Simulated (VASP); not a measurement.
# SnSe in VASP: further runs, part 2 of 2

VASP 6.6.1. Earlier steps stand in the parts before.

### Step 4. Single point, r2SCAN

File POSCAR:

```
SnSe
1.0
    4.2853274191      0.0000000000      0.0000000000
    0.0000000000      4.2853274191      0.0000000000
    0.0000000000      0.0000000000     10.9906921300
Sn Se
2 2
Direct
    0.5000000000      0.0000000000      0.3756410880
    0.0000000000      0.5000000000      0.6311828680
    0.5000000000      0.0000000000      0.6160394900
    0.0000000000      0.5000000000      0.3839605100
```

File INCAR.step1:

```
PREC = Accurate
ENCUT = 520
ISMEAR = 0
SIGMA = 0.05
LREAL = False
LASPH = True
NELM = 80
NBANDS = 28
GGA = PE
ALGO = Normal
EDIFF = 1E-4
LWAVE = True
LCHARG = False
```

File INCAR.step2:

```
PREC = Accurate
ENCUT = 520
EDIFF = 1E-7
ISMEAR = 0
SIGMA = 0.05
LREAL = False
LASPH = True
NELM = 80
ALGO = Normal
ISIF = 2
LWAVE = False
LCHARG = False
METAGGA = R2SCAN
LMIXTAU = True
NBANDS = 28
ISTART = 1
```

File KPOINTS:

```
Automatic mesh
0
Gamma
  6 6 4
```

Potentials or basis: VASP PAW PBE potentials, release 64 (Sn_d, Se).

The run is started by

```sh
$ cat potpaw_PBE.64/Sn_d/POTCAR potpaw_PBE.64/Se/POTCAR > POTCAR
$ cp INCAR.step1 INCAR
$ mpirun -np 1 vasp_std > vasp.out
$ cp INCAR.step2 INCAR
$ mpirun -np 1 vasp_std > vasp.out
```

OUTCAR:

```text
PREC = Accurate
   ENCUT = 520
   EDIFF = 1E-7
   ISMEAR = 0
   LREAL = False
   LASPH = True
   NELM = 80
   ISIF = 2
   METAGGA = R2SCAN
   ISTART = 1

 ion  position               nearest neighbor table
   1  0.500  0.000  0.376-   3 2.64   4 3.03   4 3.03   4 3.03   4 3.03
   2  0.000  0.500  0.631-   4 2.72   3 3.03   3 3.03   3 3.03   3 3.03
   3  0.500  0.000  0.616-   1 2.64   2 3.03   2 3.03   2 3.03   2 3.03
   4  0.000  0.500  0.384-   2 2.72   1 3.03   1 3.03   1 3.03   1 3.03

  LATTYP: Found a simple tetragonal cell.
 ALAT       =     4.2853274191
 C/A-ratio  =     2.5647263453

  Lattice vectors:

 A1 = (   4.2853274191,   0.0000000000,   0.0000000000)
 A2 = (   0.0000000000,   4.2853274191,   0.0000000000)
 A3 = (   0.0000000000,   0.0000000000,  10.9906921300)

Analysis of symmetry for initial positions (statically):
=====================================================================
 Subroutine PRICEL returns:
 Original cell was already a primitive cell.

[... 169 lines left out ...]
  ---------------------------------------------------
  ext. energy  EPLUGINS =         0.00000000
  ---------------------------------------------------
  free energy    TOTEN  =       -79.56217363 eV

  energy without entropy =      -79.56217363  energy(sigma->0) =      -79.56217363

 E-fermi :   0.6952     XC(G=0):  -6.2094

 val. band max:        0.4682060044   @ k =   0.3333   0.0000   0.5000
 cond. band min:       2.2234101282   @ k =   0.0000   0.0000   0.5000
 fundamental gap:      1.7552041238
 Fermi energy:         0.6951898746

 k-point     1 :       0.0000    0.0000    0.0000
  band No.  band energies     occupation
      1     -21.3889      2.00000
      2     -21.3835      2.00000
      3     -21.3443      2.00000
      4     -21.3198      2.00000
      5     -21.3198      2.00000
      6     -21.2429      2.00000
[... 733 lines left out ...]
     27       7.2213      0.00000
     28       7.2925      0.00000

 [... further k-points ...]
[... 5 lines left out ...]
  --------------------------------------------------------------------------------------
  -------------------------------------------------------------------------------------
  Total        0.0278503      0.0278503      0.0779156      0.0000000      0.0000000      0.0000000
  in kB        0.2210788      0.2210788      0.6185029      0.0000000      0.0000000      0.0000000
  external PRESSURE =       0.3535535 kB  Pullay stress =       0.0000000 kB

 VOLUME and BASIS-vectors are now :
 -----------------------------------------------------------------------------
  energy-cutoff  :      520.00
  volume of cell :      201.83
      direct lattice vectors                 reciprocal lattice vectors
     4.285327419  0.000000000  0.000000000     0.233354398  0.000000000  0.000000000
     0.000000000  4.285327419  0.000000000     0.000000000  0.233354398  0.000000000
     0.000000000  0.000000000 10.990692130     0.000000000  0.000000000  0.090986081

 POSITION                                       TOTAL-FORCE (eV/Angst)
 -----------------------------------------------------------------------------------
      2.14266      0.00000      4.12856         0.000000      0.000000     -0.303281
      0.00000      2.14266      6.93714         0.000000      0.000000     -0.236407
      2.14266      0.00000      6.77070         0.000000      0.000000      0.285773
      0.00000      2.14266      4.21999         0.000000      0.000000      0.253915
 -----------------------------------------------------------------------------------
    total drift:                                0.000000      0.000000     -0.001661

  FREE ENERGIE OF THE ION-ELECTRON SYSTEM (eV)
  ---------------------------------------------------
  free  energy   TOTEN  =       -79.5621736256 eV

  energy  without entropy=      -79.5621736256  energy(sigma->0) =      -79.56217363
```

OSZICAR.step1:

```text
N       E                     dE             d eps       ncg     rms          rms(c)
DAV:   1     0.344331877192E+03    0.34433E+03   -0.18717E+04  1752   0.146E+03
DAV:   2     0.299762408295E+02   -0.31436E+03   -0.30501E+03  1820   0.359E+02
DAV:   3    -0.146923427271E+02   -0.44669E+02   -0.44173E+02  2112   0.144E+02
DAV:   4    -0.167022985042E+02   -0.20100E+01   -0.20026E+01  1980   0.332E+01
DAV:   5    -0.167598428596E+02   -0.57544E-01   -0.57529E-01  2308   0.583E+00    0.456E+00
DAV:   6    -0.162755804834E+02    0.48426E+00   -0.10798E+00  2232   0.582E+00    0.283E+00
DAV:   7    -0.162534964129E+02    0.22084E-01   -0.32852E-01  2076   0.244E+00    0.123E+00
DAV:   8    -0.162428940654E+02    0.10602E-01   -0.36057E-02  1976   0.132E+00    0.258E-01
DAV:   9    -0.162387438833E+02    0.41502E-02   -0.65878E-03  2000   0.495E-01    0.129E-01
DAV:  10    -0.162371928518E+02    0.15510E-02   -0.25901E-03  1588   0.207E-01    0.502E-02
DAV:  11    -0.162376716452E+02   -0.47879E-03   -0.15831E-03  1516   0.161E-01    0.610E-02
DAV:  12    -0.162388423988E+02   -0.11708E-02   -0.42659E-04  1416   0.112E-01    0.162E-02
DAV:  13    -0.162390440895E+02   -0.20169E-03   -0.89187E-05  1340   0.658E-02    0.108E-02
DAV:  14    -0.162390510610E+02   -0.69715E-05   -0.15339E-05  1208   0.349E-02
   1 F= -.16239051E+02 E0= -.16239051E+02  d E =-.429748E-18
```

Wall time 5.7 min (1 thread of Intel Xeon Platinum 8559C (Emerald Rapids), shared host); peak memory 0.4 GiB.

Results:

* Free energy: -79.5622 eV
* Largest force: 0.303 eV/Å
* Band gap on the k mesh: 1.76 eV

Forces on the atoms (eV/Å):
```
Sn   0.000  0.000 -0.303
Sn   0.000  0.000 -0.236
Se   0.000  0.000  0.286
Se   0.000  0.000  0.254
```

Levels at points of the mesh, in eV from the valence-band top:
| k point | band 16 | band 17 | band 18 | band 19 | band 20 | band 21 | band 22 | band 23 | band 24 | band 25 |
| --- | --- | --- | --- | --- | --- | --- | --- | --- | --- | --- |
| (0.00, 0.00, 0.00) | -3.19 | -3.19 | -1.82 | -1.82 | -0.31 | 1.89 | 4.18 | 4.21 | 4.75 | 4.75 |
| (0.50, 0.00, 0.00) | -2.34 | -1.71 | -1.57 | -0.27 | -0.03 | 1.78 | 1.88 | 2.25 | 2.37 | 3.39 |
| (0.50, 0.50, 0.00) | -4.94 | -3.33 | -3.33 | -1.80 | -1.77 | 3.85 | 4.16 | 5.06 | 5.06 | 5.45 |
| (0.00, 0.00, 0.50) | -3.19 | -3.19 | -1.82 | -1.82 | -0.31 | 1.76 | 4.21 | 4.75 | 4.75 | 5.12 |
| (0.50, 0.00, 0.50) | -2.34 | -1.71 | -1.57 | -0.27 | -0.03 | 1.78 | 1.88 | 2.25 | 2.37 | 3.32 |
| (0.50, 0.50, 0.50) | -4.94 | -3.33 | -3.33 | -1.79 | -1.77 | 3.82 | 4.13 | 5.09 | 5.09 | 5.45 |

Caveat: the cell differs from its parent crystal (all Sn atoms moved +0.037 Å, as atom 1 towards its neighbour atom 3 (Se) at 2.680 Å); there is no dipole correction, which matters where the two faces differ; the PAW data sets were made with another functional, which shifts forces and pressure a little; spin-orbit coupling is left out, which moves the levels of the heavy elements.

### Step 5. Single point, r2SCAN

POSCAR: that of step 4 with these lines changed.

```diff
@@ -8,4 +8,4 @@
 Direct
-    0.5000000000      0.0000000000      0.3756410880
-    0.0000000000      0.5000000000      0.6311828680
+    0.5000000000      0.0000000000      0.3733664360
+    0.0000000000      0.5000000000      0.6289082160
     0.5000000000      0.0000000000      0.6160394900
```

File INCAR.step1:

```
ALGO = Normal
EDIFF = 1E-4
ENCUT = 520
GGA = PE
ISMEAR = 0
LASPH = T
LCHARG = F
LREAL = F
LWAVE = T
NBANDS = 28
NELM = 60
PREC = Accurate
SIGMA = 0.05
```

File INCAR.step2:

```
ALGO = Normal
EDIFF = 1E-6
ENCUT = 520
ISIF = 2
ISMEAR = 0
ISTART = 1
LASPH = T
LCHARG = F
LMIXTAU = T
LREAL = F
LWAVE = F
METAGGA = R2SCAN
NBANDS = 28
NELM = 60
PREC = Accurate
SIGMA = 0.05
```

File KPOINTS:

```
k-points
0
Gamma
  6 6 4
```

The run is started by

```sh
$ cat potpaw_PBE.64/Sn_d/POTCAR potpaw_PBE.64/Se/POTCAR > POTCAR
$ cp INCAR.step1 INCAR
$ mpirun -np 1 vasp_std > vasp.out
$ cp INCAR.step2 INCAR
$ mpirun -np 1 vasp_std > vasp.out
```

Wall time 4.6 min (1 thread of Intel Xeon Platinum 8559C (Emerald Rapids), shared host); peak memory 0.4 GiB.

The run converged. Its results:

* Free energy: -79.5711 eV
* Largest force: 0.107 eV/Å
* Band gap on the k mesh: 1.77 eV

Forces on the atoms (eV/Å):
```
Sn   0.000  0.000 -0.107
Sn   0.000  0.000 -0.069
Se   0.000  0.000  0.090
Se   0.000  0.000  0.087
```

Levels at points of the mesh, in eV from the valence-band top:
```
           k point  band 18  band 19  band 20  band 21  band 22  band 23
(0.00, 0.00, 0.00)    -1.81    -1.81    -0.30     1.91     4.19     4.22
(0.50, 0.00, 0.00)    -1.61    -0.18    -0.10     1.82     1.85     2.30
(0.50, 0.50, 0.00)    -3.32    -1.78    -1.77     3.96     4.07     5.16
(0.00, 0.00, 0.50)    -1.81    -1.81    -0.30     1.77     4.22     4.77
(0.50, 0.00, 0.50)    -1.61    -0.18    -0.10     1.82     1.85     2.30
(0.50, 0.50, 0.50)    -3.32    -1.78    -1.77     3.93     4.03     5.21
```

Caveat: the cell differs from its parent crystal (all Sn atoms moved +0.013 Å, as atom 1 towards its neighbour atom 3 (Se) at 2.680 Å); there is no dipole correction, which matters where the two faces differ; the PAW data sets were made with another functional, which shifts forces and pressure a little; spin-orbit coupling is left out, which moves the levels of the heavy elements.

### Step 6. Summary

```csv
cell,gap on the mesh (eV),largest force (eV/Å)
"as given, atomic positions A",1.59,0.74
"as given, atomic positions B",1.69,0.51
"as given, atomic positions C",1.76,0.30
"as given, atomic positions D",1.77,0.11
```

Alike in all rows: task single point; level r2SCAN; potentials or basis VASP PAW PBE potentials, release 64 (Sn_d, Se); no spin polarisation; k mesh 6 × 6 × 4; cutoff (eV) 520; smearing gaussian 0.05 eV.

Caveats: there is no dipole correction, which matters where the two faces differ; the PAW data sets were made with another functional, which shifts forces and pressure a little; spin-orbit coupling is left out, which moves the levels of the heavy elements.

Absolute energies hang on the potentials; compare differences alone.
